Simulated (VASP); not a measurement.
# HoO3 (P4/mmm) in VASP: single point with PBE

Aim: the single point of HoO3 with PBE.

All numbers are computed with VASP 6.6.1; they aren't measurements. Logs are shortened: lines on timing, memory, paths and dates and some standing lists are left out, and cuts for length are marked.

## Step 1: The cell of the first run

The structure is tetragonal, space group P4/mmm (No. 123). Conventional cell: a = 3.322 Å, b = 3.322 Å, c = 4.358 Å, α = 90.00°, β = 90.00°, γ = 90.00°. Within 2.9 Å of Ho (site symmetry 4/mmm) lie 6 O at 2.18 to 2.35 Å. O (site symmetry 4/mmm) has 6 O at 2.18 to 2.35 Å within 2.9 Å. Within 2.9 Å of O (site symmetry 4/mmm) lie 2 Ho at 2.18 Å and 4 O at 2.35 Å. Within 2.9 Å of O (site symmetry 4/mmm) lie 2 O at 2.18 Å and 4 Ho at 2.35 Å.

## Step 2: Single point, PBE

Contents of POSCAR:

```
HoO3
1.0
    3.3219149451      0.0000000000      0.0000000000
    0.0000000000      3.3219149451      0.0000000000
    0.0000000000      0.0000000000      4.3579963102
Ho O
1 3
Direct
    0.0000000000      0.0000000000      0.5000000000
    0.5000000000      0.5000000000      0.0000000000
    0.0000000000      0.0000000000      0.0000000000
    0.5000000000      0.5000000000      0.5000000000
```

Contents of INCAR.step1:

```
PREC = Accurate ; ENCUT = 520
EDIFF = 1E-6 ; ISMEAR = 0
SIGMA = 0.1 ; LREAL = False
LASPH = True ; NELM = 200
ALGO = Normal ; ISIF = 2
LWAVE = False ; LCHARG = True
LMAXMIX = 6 ; GGA = PE
NBANDS = 22 ; GGA_COMPAT = False
NEDOS = 2001 ; LORBIT = 11
```

Contents of KPOINTS.step1:

```
regular mesh
0
Gamma
  14 14 12
```

Contents of INCAR.step2:

```
PREC = Accurate ; ENCUT = 520
EDIFF = 1E-6 ; ISMEAR = -5
SIGMA = 0.1 ; LREAL = False
LASPH = True ; NELM = 200
ALGO = Normal ; ISIF = 2
LWAVE = False ; LCHARG = False
LMAXMIX = 6 ; GGA = PE
LORBIT = 10 ; NBANDS = 22
NEDOS = 2001 ; ICHARG = 11
GGA_COMPAT = False
```

Contents of KPOINTS.step2:

```
regular mesh
0
Gamma
  21 21 18
```

Potentials or basis: VASP PAW PBE potentials, release 64 (Ho_3, O), 4f in core.

Started as:

```bash
> cat potpaw_PBE.64/Ho_3/POTCAR potpaw_PBE.64/O/POTCAR > POTCAR
> cp INCAR.step1 INCAR
> cp KPOINTS.step1 KPOINTS
> mpirun -np 1 vasp_std > vasp.out
> cp INCAR.step2 INCAR
> cp KPOINTS.step2 KPOINTS
> mpirun -np 1 vasp_std > vasp.out
```

OUTCAR:

```text
PREC = Accurate
   ENCUT = 520
   EDIFF = 1E-6
   ISMEAR = -5
   LREAL = False
   LASPH = True
   NELM = 200
   ISIF = 2
   GGA = PE
   LORBIT = 10
   ICHARG = 11

 ion  position               nearest neighbor table
   1  0.000  0.000  0.500-   3 2.18   3 2.18   4 2.35   4 2.35   4 2.35   4 2.35
   2  0.500  0.500  0.000-
   3  0.000  0.000  0.000-   1 2.18   1 2.18
   4  0.500  0.500  0.500-   1 2.35   1 2.35   1 2.35   1 2.35

  LATTYP: Found a simple tetragonal cell.
 ALAT       =     3.3219149451
 C/A-ratio  =     1.3118928035

  Lattice vectors:

 A1 = (   3.3219149451,   0.0000000000,   0.0000000000)
 A2 = (   0.0000000000,   3.3219149451,   0.0000000000)
 A3 = (   0.0000000000,   0.0000000000,   4.3579963102)

Analysis of symmetry for initial positions (statically):
=====================================================================
 Subroutine PRICEL returns:
 Original cell was already a primitive cell.

 Routine SETGRP: Setting up the symmetry group for a
 simple tetragonal supercell.

 Subroutine GETGRP returns: Found 16 space group operations
 (whereof 16 operations were pure point group operations)
 out of a pool of 16 trial point group operations.

The static configuration has the point symmetry D_4h.

Analysis of symmetry for dynamics (positions and initial velocities):
=====================================================================
 Subroutine PRICEL returns:
 Original cell was already a primitive cell.

 Routine SETGRP: Setting up the symmetry group for a
 simple tetragonal supercell.

 Subroutine GETGRP returns: Found 16 space group operations
 (whereof 16 operations were pure point group operations)
 out of a pool of 16 trial point group operations.

The dynamic configuration has the point symmetry D_4h.

 Subroutine INISYM returns: Found 16 space group operations
 (whereof 16 operations are pure point group operations),
 and found     1 'primitive' translations

----------------------------------------------------------------------------------------

                                     Primitive cell

  volume of cell :      48.0910

  direct lattice vectors                    reciprocal lattice vectors
     3.321914945  0.000000000  0.000000000     0.301031187  0.000000000  0.000000000
     0.000000000  3.321914945  0.000000000     0.000000000  0.301031187  0.000000000
     0.000000000  0.000000000  4.357996310     0.000000000  0.000000000  0.229463251

  length of vectors
[... 97 lines left out ...]
   TEBEG  =    0.0;   TEEND  =   0.0 temperature during run
   PSTRESS=    0.0 pullay stress
   NELECT =      27.0000    total number of electrons
   NUPDOWN=      -1.0000    fix difference up-down
   EMIN   =  10.00;   EMAX   =-10.00  energy-range for DOS
   EFERMI =   0.00;   METHOD = LEGACY
   ISMEAR =    -5;   SIGMA  =   0.10  broadening in eV -4-tet -1-fermi 0-gaus
   EFERMI_NEDOS =   21; number of points for ismear=-14 and -15
   IALGO  =     38    algorithm
   IMIX   =      4    mixing-type and parameters
     AMIX     =   0.40;   BMIX     =  1.00
     AMIX_MAG =   1.60;   BMIX_MAG =  1.00
  volume/ion in A,a.u.               =      12.02        81.13
  Fermi-wavevector in a.u.,A,eV,Ry     =   1.350542  2.552155 24.816536  1.823964
  Thomas-Fermi vector in A             =   2.478038
   LORBIT       =     10    0 simple, 1 ext, 2 COOP (PROOUT), +10 PAW based schemes
   GGA     = PE    functional components
   LHFCALC =     F    Hartree Fock is set to
   AEXX    =    0.0000 exact exchange contribution
   IVDW    =     0    specifies the selected vdW correction
   LEPSILON=     F    determine dielectric tensor
   LRPA    =     F    only Hartree local field effects (RPA)
 non-spin polarized calculation
 Fermi weights with tetrahedron method with Bloechl corrections
  energy-cutoff  :      520.00
  volume of cell :       48.09
 maximum number of plane-waves:      1328
 NGX is ok and might be reduce to    28

 number of electron      27.0000014 magnetization

 Free energy of the ion-electron system (eV)
  ---------------------------------------------------
  ext. energy  EPLUGINS =         0.00000000
  ---------------------------------------------------
  free energy    TOTEN  =       -24.46199711 eV

  energy without entropy =      -24.46199711  energy(sigma->0) =      -24.46199711

 E-fermi :   2.7068     XC(G=0): -11.0493

 val. band max:        2.7235319008   @ k =   0.3810   0.1429   0.2222
 cond. band min:       2.6728468707   @ k =   0.2381   0.0000   0.0556
 fundamental gap:     -0.0506850301
 Fermi energy:         2.7067624205

 k-point     1 :       0.0000    0.0000    0.0000
  band No.  band energies     occupation
      1     -20.1563      2.00000
      2     -20.0676      2.00000
      3     -20.0676      2.00000
      4     -16.3160      2.00000
      5     -14.8273      2.00000
      6     -12.6464      2.00000
[... 589 lines left out ...]
     21      11.1378      0.00000
     22      15.4693      0.00000

 [... further k-points ...]

------------------------ aborting loop because EDIFF is reached ----------------------------------------

  FORCE on cell =-STRESS in cart. coord.  units (eV):
  Direction    XX          YY          ZZ          XY          YZ          ZX
  --------------------------------------------------------------------------------------
  -------------------------------------------------------------------------------------
  Total       -0.2187309     -0.2187309      1.3472543      0.0000000      0.0000000     -0.0000000
  in kB       -7.2871345     -7.2871345     44.8844907      0.0000000      0.0000000     -0.0000000
  external PRESSURE =      10.1034072 kB  Pullay stress =       0.0000000 kB

 VOLUME and BASIS-vectors are now :
 -----------------------------------------------------------------------------
  energy-cutoff  :      520.00
  volume of cell :       48.09
      direct lattice vectors                 reciprocal lattice vectors
     3.321914945  0.000000000  0.000000000     0.301031187  0.000000000  0.000000000
     0.000000000  3.321914945  0.000000000     0.000000000  0.301031187  0.000000000
     0.000000000  0.000000000  4.357996310     0.000000000  0.000000000  0.229463251

 POSITION                                       TOTAL-FORCE (eV/Angst)
 -----------------------------------------------------------------------------------
      0.00000      0.00000      2.17900         0.000000      0.000000      0.000000
      1.66096      1.66096      0.00000         0.000000      0.000000      0.000000
      0.00000      0.00000      0.00000         0.000000      0.000000      0.000000
      1.66096      1.66096      2.17900         0.000000      0.000000      0.000000
 -----------------------------------------------------------------------------------
    total drift:                                0.000000      0.000000      0.000000

  FREE ENERGIE OF THE ION-ELECTRON SYSTEM (eV)
  ---------------------------------------------------
  free  energy   TOTEN  =       -24.4619971073 eV

  energy  without entropy=      -24.4619971073  energy(sigma->0) =      -24.46199711

 total charge

# of ion       s       p       d       tot
------------------------------------------
    1        0.353   6.916   1.229   8.498
    2        1.642   3.003   0.000   4.644
    3        1.606   3.246   0.000   4.852
    4        1.583   3.383   0.000   4.966
--------------------------------------------------
tot          5.184  16.547   1.229  22.960
```

OSZICAR.step1:

```text
N       E                     dE             d eps       ncg     rms          rms(c)
DAV:   1     0.192703491314E+03    0.19270E+03   -0.12596E+04 12824   0.122E+03
DAV:   2    -0.113030226875E+02   -0.20401E+03   -0.19088E+03 17576   0.370E+02
DAV:   3    -0.264379501914E+02   -0.15135E+02   -0.14725E+02 17162   0.988E+01
DAV:   4    -0.266047993501E+02   -0.16685E+00   -0.16576E+00 14534   0.868E+00
DAV:   5    -0.266077124716E+02   -0.29131E-02   -0.29115E-02 15188   0.111E+00    0.298E+01
DAV:   6    -0.258604210906E+02    0.74729E+00   -0.26218E+01 17152   0.289E+01    0.254E+01
DAV:   7    -0.246333585697E+02    0.12271E+01   -0.96430E+00 15362   0.161E+01    0.179E+01
DAV:   8    -0.245757020251E+02    0.57657E-01   -0.22673E+00 17416   0.932E+00    0.588E+00
DAV:   9    -0.245026275025E+02    0.73075E-01   -0.10502E+00 17754   0.640E+00    0.140E+00
DAV:  10    -0.244696037082E+02    0.33024E-01   -0.10040E-01 16644   0.229E+00    0.529E-01
DAV:  11    -0.244678941025E+02    0.17096E-02   -0.97065E-03 14310   0.712E-01    0.312E-01
DAV:  12    -0.244672260957E+02    0.66801E-03   -0.32089E-03 13880   0.367E-01    0.108E-01
DAV:  13    -0.244672365023E+02   -0.10407E-04   -0.34786E-04 14854   0.132E-01    0.619E-02
DAV:  14    -0.244672123530E+02    0.24149E-04   -0.12460E-04 16174   0.692E-02    0.272E-02
DAV:  15    -0.244672133119E+02   -0.95892E-06   -0.12180E-05 17722   0.260E-02    0.118E-02
DAV:  16    -0.244672120148E+02    0.12971E-05   -0.37858E-06  8630   0.112E-02    0.203E-03
DAV:  17    -0.244672119715E+02    0.43245E-07   -0.36205E-07  6384   0.770E-03
   1 F= -.24467212E+02 E0= -.24461633E+02  d E =-.111583E-01
```

Wall time 4.2 min (1 thread of Intel Xeon 6975P-C (Granite Rapids), shared host); peak memory 0.68 GiB.

Results:

| Item | Value |
| --- | --- |
| Valence electrons inside the program's atomic spheres | Ho 8.50; O 4.64, 4.85, 4.97 |

Caveat: spin-orbit coupling is left out, which moves the levels of the heavy elements; the 4f electrons are frozen in the core, so they carry no moment and show no levels; an odd number of electrons without spin polarisation forces a metal; a magnetic or distorted state may lie lower; the run has no spin polarisation; tetrahedron occupations give inexact forces and stress in metals.
